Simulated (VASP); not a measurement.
# Ta3B2N (P6/mmm) in VASP: single point with PBE

Aim: the single point of Ta3B2N with PBE.

Everything below comes from runs of VASP 6.6.1. Logs are shortened: lines on timing, memory, paths and dates and some standing lists are left out, and cuts for length are marked.

## 1. The cell of the first run

Symmetry: P6/mmm, No. 191, hexagonal system. Conventional cell: a = 5.534 Å, b = 5.534 Å, c = 3.288 Å, α = 90.00°, β = 90.00°, γ = 120.00°. Ta (site symmetry mmm) has 4 B at 2.29 Å and 2 N at 2.77 Å and 4 Ta at 2.77 Å within 3.0 Å. Within 3.0 Å of B (site symmetry -6m2) lie 6 Ta at 2.29 Å. Within 3.6 Å of N (site symmetry 6/mmm) lie 6 Ta at 2.77 Å and 2 N at 3.29 Å and 12 B at 3.59 Å.

The cell was generated, and may not be a known phase.

## 2. Single point, PBE, collinear spin

File INCAR:

```
SYSTEM = Ta3B2N
  PREC = Accurate
  ENCUT = 600
  EDIFF = 1E-6
  ISMEAR = 0
  SIGMA = 0.1
  LREAL = .False.
  LASPH = .True.
  NELM = 200
  ALGO = Normal
  ISIF = 2
  LWAVE = .False.
  LCHARG = .False.
  ISPIN = 2
  MAGMOM = 1 1 1 0 0 0
  LORBIT = 11
  LMAXMIX = 4
  GGA = PE
  NBANDS = 35
  GGA_COMPAT = .False.
```

File KPOINTS:

```
regular mesh
0
Gamma
  6 6 6
  0 0 0
```

File POSCAR:

```
Ta3B2N
1.0
    5.5340161602      0.0000000000      0.0000000000
   -2.7670080801      4.7925985797      0.0000000000
    0.0000000000      0.0000000000      3.2881706248
Ta B N
3 2 1
Direct
    0.5000000000      0.0000000000      0.0000000000
    0.0000000000      0.5000000000      0.0000000000
    0.5000000000      0.5000000000      0.0000000000
    0.3333333333      0.6666666667      0.5000000000
    0.6666666667      0.3333333333      0.5000000000
    0.0000000000      0.0000000000      0.0000000000
```

Potentials or basis: VASP PAW PBE potentials, release 64 (Ta_pv, B, N).

Started as:

```console
$ cat potpaw_PBE.64/Ta_pv/POTCAR potpaw_PBE.64/B/POTCAR potpaw_PBE.64/N/POTCAR > POTCAR
$ mpirun -np 1 vasp_std > vasp.out
```

OUTCAR:

```text
SYSTEM = Ta3B2N
   PREC = Accurate
   ENCUT = 600
   EDIFF = 1E-6
   ISMEAR = 0
   LREAL = .False.
   LASPH = .True.
   NELM = 200
   ISIF = 2
   ISPIN = 2
   LORBIT = 11
   GGA = PE

 ion  position               nearest neighbor table
   1  0.500  0.000  0.000-   4 2.29   5 2.29   4 2.29   5 2.29   2 2.77   3 2.77   3 2.77   2 2.77

   2  0.000  0.500  0.000-   4 2.29   5 2.29   4 2.29   5 2.29   3 2.77   3 2.77   1 2.77   1 2.77

   3  0.500  0.500  0.000-   4 2.29   5 2.29   4 2.29   5 2.29   2 2.77   2 2.77   1 2.77   1 2.77

   4  0.333  0.667  0.500-   2 2.29   2 2.29   1 2.29   1 2.29   3 2.29   3 2.29
   5  0.667  0.333  0.500-   2 2.29   2 2.29   1 2.29   1 2.29   3 2.29   3 2.29
   6  0.000  0.000  0.000-

  LATTYP: Found a hexagonal cell.
 ALAT       =     5.5340161602
 C/A-ratio  =     0.5941743807

  Lattice vectors:

 A1 = (   5.5340161602,   0.0000000000,   0.0000000000)
 A2 = (  -2.7670080801,   4.7925985797,   0.0000000000)
 A3 = (   0.0000000000,   0.0000000000,   3.2881706248)

Analysis of symmetry for initial positions (statically):
=====================================================================
 Subroutine PRICEL returns:
 Original cell was already a primitive cell.

 Routine SETGRP: Setting up the symmetry group for a
 hexagonal supercell.

 Subroutine GETGRP returns: Found 24 space group operations
 (whereof 24 operations were pure point group operations)
 out of a pool of 24 trial point group operations.

The static configuration has the point symmetry D_6h.

Analysis of symmetry for dynamics (positions and initial velocities):
=====================================================================
 Subroutine PRICEL returns:
 Original cell was already a primitive cell.

 Routine SETGRP: Setting up the symmetry group for a
 hexagonal supercell.

 Subroutine GETGRP returns: Found 24 space group operations
 (whereof 24 operations were pure point group operations)
 out of a pool of 24 trial point group operations.

The dynamic configuration has the point symmetry D_6h.

Analysis of structural, dynamic, and magnetic symmetry:
=====================================================================
 Subroutine PRICEL returns:
 Original cell was already a primitive cell.

 Routine SETGRP: Setting up the symmetry group for a
 hexagonal supercell.

 Subroutine GETGRP returns: Found 24 space group operations
 (whereof 24 operations were pure point group operations)
 out of a pool of 24 trial point group operations.

The overall configuration has the point symmetry D_6h.

 Subroutine INISYM returns: Found 24 space group operations
 (whereof 24 operations are pure point group operations),
 and found     1 'primitive' translations

----------------------------------------------------------------------------------------

                                     Primitive cell

  volume of cell :      87.2099

  direct lattice vectors                    reciprocal lattice vectors
     5.534016160  0.000000000  0.000000000     0.180700593  0.104327536  0.000000000
    -2.767008080  4.792598580  0.000000000     0.000000000  0.208655072  0.000000000
     0.000000000  0.000000000  3.288170625     0.000000000  0.000000000  0.304120471

  length of vectors
     5.534016160  5.534016160  3.288170625     0.208655072  0.208655072  0.304120471

  position of ions in fractional coordinates (direct lattice)
     0.500000000  0.000000000  0.000000000
     1.000000000  0.500000000  0.000000000
     0.500000000  0.500000000  0.000000000
     0.333333333  0.666666667  0.500000000
     0.666666667  0.333333333  0.500000000
     0.000000000  0.000000000  0.000000000

  ion indices of the primitive-cell ions
   primitive index   ion index
                 1           1
                 2           2
                 3           3
                 4           4
                 5           5
                 6           6

----------------------------------------------------------------------------------------

 KPOINTS: regular mesh

Automatic generation of k-mesh.
 Grid dimensions read from file:
 generate k-points for:    6    6    6

 Generating k-lattice:

  Cartesian coordinates                     Fractional coordinates (reciprocal lattice)
     0.030116765  0.017387923  0.000000000     0.166666667  0.000000000  0.000000000
     0.000000000  0.034775845  0.000000000     0.000000000  0.166666667  0.000000000
     0.000000000  0.000000000  0.050686745     0.000000000  0.000000000  0.166666667

  Length of vectors
     0.034775845  0.034775845  0.050686745

  Shift w.r.t. Gamma in fractional coordinates (k-lattice)
     0.000000000  0.000000000  0.000000000

 Subroutine IBZKPT returns following result:
 ===========================================

 Found     28 irreducible k-points:

 Following reciprocal coordinates:
            Coordinates               Weight
  0.000000  0.000000  0.000000      1.000000
  0.166667  0.000000  0.000000      6.000000
  0.333333  0.000000  0.000000      6.000000
  0.500000  0.000000  0.000000      3.000000
  0.166667  0.166667  0.000000      6.000000
  0.333333  0.166667  0.000000     12.000000
[... 16 lines left out ...]
  0.166667  0.000000  0.500000      6.000000
  0.333333  0.000000  0.500000      6.000000
 [... further k-points ...]
   k-points           NKPTS =     28   k-points in BZ     NKDIM =     28   number of bands    NBANDS=     35
   number of dos      NEDOS =    301   number of ions     NIONS =      6
   total plane-waves  NPLWV =  64512
   dimension x,y,z NGX =    48 NGY =   48 NGZ =   28
   dimension x,y,z NGXF=    96 NGYF=   96 NGZF=   56
   ions per type =               3   2   1
   NGX,Y,Z   is equivalent  to a cutoff of  14.42, 14.42, 14.16 a.u.
   NGXF,Y,Z  is equivalent  to a cutoff of  28.84, 28.84, 28.31 a.u.
 SYSTEM =  Ta3B2N
   PREC   = accura    normal or accurate (medium, high low for compatibility)
   ISTART =      0    job   : 0-new  1-cont  2-samecut
   ICHARG =      2    charge: 1-file 2-atom 10-const
   ISPIN  =      2    spin polarized calculation?
   LNONCOLLINEAR =      F non collinear calculations
   LSORBIT =      F    spin-orbit coupling
   LASPH  =      T    aspherical Exc in radial PAW
   ENCUT  =  600.0 eV  44.10 Ry    6.64 a.u.  11.05 11.05  6.57*2*pi/ulx,y,z
   NELM   =    200;   NELMIN=  2; NELMDL= -5     # of ELM steps
   EDIFF  = 0.1E-05   stopping-criterion for ELM
   LREAL  =      F    real-space projection
   EDIFFG = 0.1E-04   stopping-criterion for IOM
   NSW    =      0    number of steps for IOM
   IBRION =     -1    ionic relax: 0-MD 1-quasi-New 2-CG
   NFREE  =      0    steps in history (QN), initial steepest desc. (CG)
   ISIF   =      2    stress and relaxation
   ISYM   =      2    0-nonsym 1-usesym 2-fastsym
   POTIM  = 0.5000    time-step for ionic-motion
   TEBEG  =    0.0;   TEEND  =   0.0 temperature during run
   PSTRESS=    0.0 pullay stress
   NELECT =      44.0000    total number of electrons
   NUPDOWN=      -1.0000    fix difference up-down
   EMIN   =  10.00;   EMAX   =-10.00  energy-range for DOS
   EFERMI =   0.00;   METHOD = LEGACY
   ISMEAR =     0;   SIGMA  =   0.10  broadening in eV -4-tet -1-fermi 0-gaus
   EFERMI_NEDOS =   21; number of points for ismear=-14 and -15
   IALGO  =     38    algorithm
   IMIX   =      4    mixing-type and parameters
     AMIX     =   0.40;   BMIX     =  1.00
     AMIX_MAG =   1.60;   BMIX_MAG =  1.00
  volume/ion in A,a.u.               =      14.53        98.09
  Fermi-wavevector in a.u.,A,eV,Ry     =   1.303278  2.462839 23.109957  1.698534
  Thomas-Fermi vector in A             =   2.434291
   LORBIT       =     11    0 simple, 1 ext, 2 COOP (PROOUT), +10 PAW based schemes
   GGA     = PE    functional components
   LHFCALC =     F    Hartree Fock is set to
   AEXX    =    0.0000 exact exchange contribution
   IVDW    =     0    specifies the selected vdW correction
   LEPSILON=     F    determine dielectric tensor
   LRPA    =     F    only Hartree local field effects (RPA)
 spin polarized calculation
 Gauss-broadening in eV      SIGMA  =   0.10
  energy-cutoff  :      600.00
  volume of cell :       87.21
 maximum number of plane-waves:      2955
 NGX is ok and might be reduce to    48

 number of electron      44.0000000 magnetization      -0.0004273

 number of electron      44.0000000 magnetization       0.0002225

 Free energy of the ion-electron system (eV)
  ---------------------------------------------------
  ext. energy  EPLUGINS =         0.00000000
  ---------------------------------------------------
  free energy    TOTEN  =       -53.80130731 eV

  energy without entropy =      -53.78282282  energy(sigma->0) =      -53.79206506

 E-fermi :   3.9720     XC(G=0): -11.4711

 val. band max:        3.9418848286   @ k =   0.3333   0.1667   0.5000
 cond. band min:       4.0221726307   @ k =   0.3333   0.0000   0.0000
 fundamental gap:      0.0802878021
 Fermi energy:         3.9720487666

 spin component 1

 k-point     1 :       0.0000    0.0000    0.0000
  band No.  band energies     occupation
      1     -30.7850      1.00000
      2     -30.5257      1.00000
      3     -30.5257      1.00000
      4     -30.0281      1.00000
      5     -29.8826      1.00000
      6     -29.8301      1.00000
[... 26 lines left out ...]
     33      11.6611      0.00000
     34      12.9408      0.00000

 k-point     2 :       0.1667    0.0000    0.0000
  band No.  band energies     occupation
      1     -30.7181      1.00000
      2     -30.5119      1.00000
      3     -30.4810      1.00000
      4     -30.0166      1.00000
      5     -29.9163      1.00000
      6     -29.8420      1.00000
[... 26 lines left out ...]
     33      10.9779      0.00000
     34      11.3336      0.00000
[... 775 lines left out ...]
     33      10.2869      0.00000
     34      12.8570      0.00000

 k-point    24 :       0.3333    0.0000    0.5000
  band No.  band energies     occupation
      1     -30.5799      1.00000
      2     -30.3720      1.00000
      3     -30.3379      1.00000
      4     -30.2290      1.00000
      5     -30.0979      1.00000
      6     -30.0491      1.00000
[... 26 lines left out ...]
     33       9.5962      0.00000
     34      11.7147      0.00000

 [... further k-points ...]

 spin component 2

 k-point     1 :       0.0000    0.0000    0.0000
  band No.  band energies     occupation
      1     -30.7849      1.00000
      2     -30.5256      1.00000
      3     -30.5256      1.00000
      4     -30.0280      1.00000
      5     -29.8825      1.00000
      6     -29.8300      1.00000
[... 26 lines left out ...]
     33      11.6611      0.00000
     34      12.9408      0.00000

 k-point     2 :       0.1667    0.0000    0.0000
  band No.  band energies     occupation
      1     -30.7181      1.00000
      2     -30.5118      1.00000
      3     -30.4809      1.00000
      4     -30.0165      1.00000
      5     -29.9162      1.00000
      6     -29.8420      1.00000
[... 26 lines left out ...]
     33      10.9780      0.00000
     34      11.3337      0.00000
[... 775 lines left out ...]
     33      10.2870      0.00000
     34      12.8571      0.00000

 k-point    24 :       0.3333    0.0000    0.5000
  band No.  band energies     occupation
      1     -30.5798      1.00000
      2     -30.3719      1.00000
      3     -30.3378      1.00000
      4     -30.2289      1.00000
      5     -30.0978      1.00000
      6     -30.0490      1.00000
[... 26 lines left out ...]
     33       9.5962      0.00000
     34      11.7147      0.00000

 [... further k-points ...]

 [bands above 34 left out]

------------------------ aborting loop because EDIFF is reached ----------------------------------------

  FORCE on cell =-STRESS in cart. coord.  units (eV):
  Direction    XX          YY          ZZ          XY          YZ          ZX
  --------------------------------------------------------------------------------------
  -------------------------------------------------------------------------------------
  Total        0.0319444      0.0319444      0.1206413     -0.0000000      0.0000000     -0.0000000
  in kB        0.5868660      0.5868660      2.2163628     -0.0000000      0.0000000     -0.0000000
  external PRESSURE =       1.1300316 kB  Pullay stress =       0.0000000 kB

 VOLUME and BASIS-vectors are now :
 -----------------------------------------------------------------------------
  energy-cutoff  :      600.00
  volume of cell :       87.21
      direct lattice vectors                 reciprocal lattice vectors
     5.534016160  0.000000000  0.000000000     0.180700593  0.104327536  0.000000000
    -2.767008080  4.792598580  0.000000000     0.000000000  0.208655072  0.000000000
     0.000000000  0.000000000  3.288170625     0.000000000  0.000000000  0.304120471

 POSITION                                       TOTAL-FORCE (eV/Angst)
 -----------------------------------------------------------------------------------
      2.76701      0.00000      0.00000         0.000000      0.000000      0.000000
     -1.38350      2.39630      0.00000         0.000000      0.000000      0.000000
      1.38350      2.39630      0.00000         0.000000      0.000000      0.000000
     -0.00000      3.19507      1.64409        -0.000000     -0.000000      0.000000
      2.76701      1.59753      1.64409        -0.000000     -0.000000      0.000000
      0.00000      0.00000      0.00000         0.000000      0.000000      0.000000
 -----------------------------------------------------------------------------------
    total drift:                               -0.000000      0.000000      0.000000

  FREE ENERGIE OF THE ION-ELECTRON SYSTEM (eV)
  ---------------------------------------------------
  free  energy   TOTEN  =       -53.8013073050 eV

  energy  without entropy=      -53.7828228153  energy(sigma->0) =      -53.79206506

 total charge

# of ion       s       p       d       tot
------------------------------------------
    1        0.345   6.220   2.379   8.944
    2        0.345   6.220   2.379   8.944
    3        0.345   6.220   2.379   8.944
    4        0.751   1.211   0.000   1.962
    5        0.751   1.211   0.000   1.962
    6        1.276   2.086   0.000   3.361
--------------------------------------------------
tot          3.813  23.167   7.138  34.117

 magnetization (x)

# of ion       s       p       d       tot
------------------------------------------
    1        0.000   0.000   0.000   0.000
    2        0.000   0.000   0.000   0.000
    3        0.000   0.000   0.000   0.000
    4       -0.000   0.000   0.000   0.000
    5       -0.000   0.000   0.000   0.000
    6        0.000   0.000   0.000   0.000
--------------------------------------------------
tot          0.000   0.000   0.000   0.000
```

It took 9.3 min on 1 thread of Oxide Virtual Turin-like, shared host; peak memory 0.35 GiB.

What came out:

```yaml
Free_energy: -53.8013 eV
Pressure: 0.1 GPa
Band_gap_on_the_k_mesh: zero (filled and empty bands overlap)
Net_moment: 0.00 μB per cell
Valence_electrons_inside_the_program's_atomic_spheres: Ta 8.94; B 1.96; N 3.36
```

Caveat: spin-orbit coupling is left out, which moves the levels of the heavy elements.

The gap in the log of VASP goes by the Fermi energy; the results here count the filled bands.